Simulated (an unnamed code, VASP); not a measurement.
Two plane-wave programs on TaTeS

INCAR

```
PREC = Accurate
ENCUT = 520
EDIFF = 1E-7
ISMEAR = 0
SIGMA = 0.1
LREAL = False
LASPH = True
NELM = 100
ALGO = Normal
ISIF = 2
LWAVE = False
LCHARG = True
LDIPOL = True
IDIPOL = 3
DIPOL = 0.5 0.5 0.500
GGA = PE
IVDW = 12
LELF = True
LVHAR = True
LVACPOTAV = True
NBANDS = 18
```

The input KPOINTS:

```
Automatic mesh
0
Gamma
  15 15 1
```

File POSCAR:

```
TaTeS
1.0
    3.4964604892      0.0000000000      0.0000000000
   -1.7482302446      3.0280236070      0.0000000000
    0.0000000000      0.0000000000     32.0000000000
Ta S Te
1 1 1
Direct
    0.0000000000      0.0000000000      0.5055223734
    0.3333333333      0.6666666667      0.5497338805
    0.6666666667      0.3333333333      0.4447437461
```

Input for the unnamed code:

```yaml
crystal:
  lattice:
    - [3.4964604892, 0.0, 0.0]
    - [-1.7482302446, 3.028023607, 0.0]
    - [0.0, 0.0, 32.0]
  atoms:
    - { symbol: Ta, position: [0.0, 0.0, 0.5055223734] }
    - { symbol: S, position: [0.3333333333, 0.6666666667, 0.5497338805] }
    - { symbol: Te, position: [0.6666666667, 0.3333333333, 0.4447437461] }
  periodic: [true, true, false]
basis:
  ecutwfc: 420
kpoints:
  mp_grid: { grid: [15, 15, 1] }
  band_path:
    path:
      - [0, 0, 0]
      - [0.5, 0, 0]
      - [0.333333333333, 0.333333333333, 0]
      - [0, 0, 0]
    npoints: 16
hamiltonian:
  xc: pbe
  dispersion: d3bj
scf:
  occupations: { method: gaussian, width: 0.1 }
output:
  forces: true
  stress: true
  eigenvalues: true
  populations: true
  dos: { projected: true, de: 0.02, nscf_kmesh: { grid: [30, 30, 1] } }
  bader: true
```

Alike in both runs: task single point; functional PBE; dispersion D3(BJ); k mesh 15 × 15 × 1; occupations gaussian, width 0.1 eV; no spin polarisation.

|  | VASP | unnamed code |
| --- | --- | --- |
| version | VASP 6.6.1 | unnamed code |
| potentials or method | VASP PAW PBE potentials, release 64 (Ta_pv, S, Te), cutoff 520 eV | scalar-relativistic, plane waves, PAW |
| valence electrons in the cell | 23 | 35 |

VASP gave:

```
gap on the k mesh at the Fermi level (eV)  : none
rms of the force components (eV/Å)         : 0.008
work function, face that differs most (eV) : 4.96
```

Task: What did the unnamed code give for the same quantities?

Result: gap on the k mesh at the Fermi level (eV): none; rms of the force components (eV/Å): 0.001; work function, face that differs most (eV): 4.97.

Atom by atom the forces differ by 0.007 eV/Å (rms over components). A gap of «none» marks a metal or a gap that the smearing closes. VASP's potentials hold 23 valence electrons a cell and the unnamed code's 35, so a difference there can come from the potentials and not from the codes.

Spin-orbit coupling is off throughout.
